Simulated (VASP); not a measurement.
Here is a VASP 6.6.1 calculation.

The input INCAR:

```
PREC     = Accurate       # precision mode
ENCUT    = 600            # plane-wave cutoff, eV
EDIFF    = 1E-7           # SCF threshold, eV
ISMEAR   = 0              # smearing method
SIGMA    = 0.05           # smearing width, eV
LREAL    = F              # projectors in reciprocal space
LASPH    = T              # aspherical terms in the spheres
NELM     = 200            # most SCF steps
ALGO     = Normal         # electronic algorithm
ISIF     = 4              # what is computed and relaxed
LWAVE    = F              # write WAVECAR
LCHARG   = F              # write CHGCAR
ISPIN    = 2              # spin polarisation
MAGMOM   = 0.93 0.93 0 0 0 0 # initial moments
LORBIT   = 11             # projections on sites
LMAXMIX  = 4              # l up to which the mixer works
GGA      = PE             # functional
IBRION   = 2              # ionic algorithm
NSW      = 60             # ionic steps
EDIFFG   = -0.01          # ionic threshold
GGA_COMPAT= F            
NELMIN   = 4            
KPAR     = 4
```

File KPOINTS:

```
regular mesh
0
Gamma
  6 6 10
```

File POSCAR:

```
VO2
1.0
    4.6475920894      0.0000000000      0.0000000000
    0.0000000000      4.6475920894      0.0000000000
    0.0000000000      0.0000000000      2.8706871194
V O
2 4
Direct
    0.0000000000      0.0000000000      0.0000000000
    0.5000000000      0.5000000000      0.5000000000
    0.3009078138      0.3009078138      0.0000000000
    0.1990921862      0.8009078138      0.5000000000
    0.6990921862      0.6990921862      0.0000000000
    0.8009078138      0.1990921862      0.5000000000
```

Potentials or basis: VASP PAW PBE potentials, release 64 (V_sv, O).

Command:

```sh
$ cat potpaw_PBE.64/V_sv/POTCAR potpaw_PBE.64/O/POTCAR > POTCAR
$ mpirun -np 4 vasp_std > vasp.out
```

What does it give for the site moments?

V +1.06; O -0.06 μB.

What does it give for the net moment?

2.00 μB per cell.

Final structure:
```xyz
6
Lattice="4.6501 0.0000 0.0000 0.0000 4.6501 0.0000 0.0000 0.0000 2.8676" Properties=species:S:1:pos:R:3 pbc="T T T"
V     0.0000    0.0000    0.0000
V     2.3251    2.3251    1.4338
O     1.4025    1.4025    0.0000
O     0.9225    3.7276    1.4338
O     3.2476    3.2476    0.0000
O     3.7276    0.9225    1.4338
```

The PBE cell relaxation behind this (6 atoms in its input) needed 98 s of wall time on 4 MPI ranks of AMD EPYC 9R45 (Zen 5). The host was shared with other jobs, which can slow a run.
